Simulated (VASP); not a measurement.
A run of VASP 6.6.1:

INCAR

```
SYSTEM = Al16N15F
ALGO     = Normal         ! electronic algorithm
EDIFF    = 1E-6           ! SCF threshold, eV
ENCUT    = 520            ! plane-wave cutoff, eV
GGA      = PE             ! functional
GGA_COMPAT= .FALSE.      
ISIF     = 2              ! what is computed and relaxed
ISMEAR   = 0              ! smearing method
ISYM     = -1           
LASPH    = .TRUE.         ! aspherical terms in the spheres
LCHARG   = .TRUE.         ! write CHGCAR
LELF     = .TRUE.         ! ELF
LREAL    = Auto         
LVHAR    = .TRUE.       
LWAVE    = .FALSE.        ! write WAVECAR
NBANDS   = 87             ! bands
NELM     = 120            ! most SCF steps
PREC     = Accurate       ! precision mode
SIGMA    = 0.01           ! smearing width, eV
```

Contents of KPOINTS:

```
explicit points
1
Reciprocal
  0.25000000   0.25000000   0.25000000 1
```

POSCAR

```
Al16N15F
1.0
    6.2595139092      0.0000000618      0.0000000000
   -3.1297570081      5.4208980298      0.0000000000
    0.0000000000      0.0000000000     10.0348065900
Al N F
16 15 1
Direct
    0.3349061810      0.1620142384      0.2565306529
    0.1748023120      0.3371207840      0.5027058667
    0.3390520305      0.1720921268      0.7548331183
    0.1728495680      0.3361518739      1.0053731961
    0.3376274499      0.6687899252      0.2569792817
    0.1572515287      0.8313963471      0.5137397820
    0.3392344633      0.6684587852      0.7553619385
    0.1730626063      0.8358548163      0.9994524126
    0.8385819437      0.1674214650      0.2505692484
    0.6705194901      0.3318096947      0.5066182881
    0.8426093044      0.1728511566      0.7534150658
    0.6680808363      0.3289589687      0.9971325032
    0.8256261759      0.6582671050      0.2187106817
    0.6837168286      0.8417972954      0.5092654288
    0.8442344793      0.6738348274      0.7489732471
    0.6694381705      0.8387132169      0.9976666900
    0.3372303271      0.1615761083      0.4467835291
    0.1746621791      0.3338064111      0.1949772501
    0.3349371560      0.1702714380      0.9433104933
    0.1743621256      0.3362305395      0.6928152725
    0.3409260830      0.6765044207      0.4474810746
    0.1669713880      0.8282602249      0.1924509065
    0.3353913539      0.6671972989      0.9440555677
    0.1832155353      0.8407217720      0.7040520761
    0.8397416480      0.1744977677      0.4411274632
    0.6644880386      0.3183353523      0.1847563550
    0.8413922505      0.1724953454      0.9411345345
    0.6729232801      0.3357498072      0.6956480506
    0.6690058298      0.8382279692      0.1864613935
    0.8351669012      0.6686447088      0.9446979618
    0.6720877566      0.8375540991      0.6985178391
    0.6792313273      0.5762258055      0.3821721280
```

Potentials or basis: VASP PAW PBE potentials, release 64 (Al, N, F).

Launch:

```console
$ cat potpaw_PBE.64/Al/POTCAR potpaw_PBE.64/N/POTCAR potpaw_PBE.64/F/POTCAR > POTCAR
$ mpirun -np 1 vasp_std > vasp.out
```

Hardware: 1 thread of Intel(R) Xeon(R) Platinum 8259CL CPU @ 2.50GHz (Skylake/Cascade Lake), with other jobs on the host.

How long does it take, and how much memory?

Run time: 80 s on 1 thread of Intel(R) Xeon(R) Platinum 8259CL CPU @ 2.50GHz (Skylake/Cascade Lake), with other jobs on the host, peak memory 0.42 GiB. Counts: scf iterations 17, k points 1.
